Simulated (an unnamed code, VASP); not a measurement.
# C in VASP and in the unnamed code

```
CELL_PARAMETERS angstrom
0.00000 1.76577 1.76577
1.76577 0.00000 1.76577
1.76577 1.76577 0.00000
ATOMIC_POSITIONS crystal
C 0.50000 0.50000 0.50000
C 0.75000 0.75000 0.75000
```

Alike in both runs: functional LDA; k mesh 12 × 12 × 12; occupations gaussian, width 0.02 eV; no spin polarisation.

The unnamed code relaxed the structure, and its values are those at the end. VASP's run is a single point on that final structure, the one shown.

|  | VASP | unnamed code |
| --- | --- | --- |
| version | VASP 6.6.1 | unnamed code |
| potentials or method | VASP PAW LDA potentials, release 64 (C_h), cutoff 910 eV | scalar-relativistic, plane waves, PAW |
| valence electrons in the cell | 8 | 8 |

The unnamed code gave:

| Item | Value |
| --- | --- |
| gap on the k mesh at the Fermi level (eV) | 4.21 |
| least direct gap on the mesh (eV) | 5.63 |

Problem. What did VASP give for the same quantities?

Solution. gap on the k mesh at the Fermi level (eV): 4.20; least direct gap on the mesh (eV): 5.63.

LDA's correlation is that of Perdew and Zunger in VASP and of Perdew and Wang (1992) in the unnamed code.

Noted on VASP's run: the cutoff is short for stress, so the pressure is rough.

Run times:

- unnamed code: 2.3 s of wall time on 2 threads of an AMD EPYC 7R43 (Zen 3), started by `dft run input.yaml --threads 2 --pin off --max-ram 6144MiB --backend cpu --events-out ev --progress --plain --runs-dir out`.

Each time is that of a single run on a shared host, so it is rough. The unnamed code's time covers its whole relaxation, of 4 steps. The unnamed code was a development build.
